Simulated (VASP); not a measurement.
Here is a VASP 6.6.1 calculation.

The input POSCAR:

```
Mn
1.0
    0.0000000000      1.8026168711      1.8026168711
    1.8026168711      0.0000000000      1.8026168711
    1.8026168711      1.8026168711      0.0000000000
Mn
1
Direct
    0.0000000000      0.0000000000      0.0000000000
```

Contents of INCAR.step1:

```
ALGO = Normal
EDIFF = 1E-4
ENCUT = 520
GGA = PE
ISMEAR = -1
LASPH = T
LCHARG = F
LREAL = F
LWAVE = T
NBANDS = 12
NELM = 100
PREC = Accurate
SIGMA = 0.1
```

Contents of INCAR.step2:

```
ALGO = Normal
EDIFF = 1E-6
ENCUT = 520
ISIF = 2
ISMEAR = -1
ISTART = 1
LASPH = T
LCHARG = T
LELF = T
LMIXTAU = T
LREAL = F
LVHAR = T
LWAVE = F
METAGGA = R2SCAN
NBANDS = 12
NELM = 100
PREC = Accurate
SIGMA = 0.1
```

The input KPOINTS:

```
k-points
0
Gamma
  17 17 17
```

Potentials or basis: VASP PAW PBE potentials, release 64 (Mn_pv).

Launch:

```sh
$ cat potpaw_PBE.64/Mn_pv/POTCAR > POTCAR
$ cp INCAR.step1 INCAR
$ mpirun -np 1 vasp_std > vasp.out
$ cp INCAR.step2 INCAR
$ mpirun -np 1 vasp_std > vasp.out
```

Problem. Estimate the pressure.

Solution. -26.7 GPa.

Caveat: the PAW data sets were made with another functional, which shifts forces and pressure a little; the run has no spin polarisation. Spin polarisation is off, so any magnetic state and its effect on volume and gap are missing.

The r2SCAN single point behind this took 2.7 min of wall time on one MPI rank of AMD EPYC 7R43 (Zen 3). The host was shared with other jobs, which can slow a run.
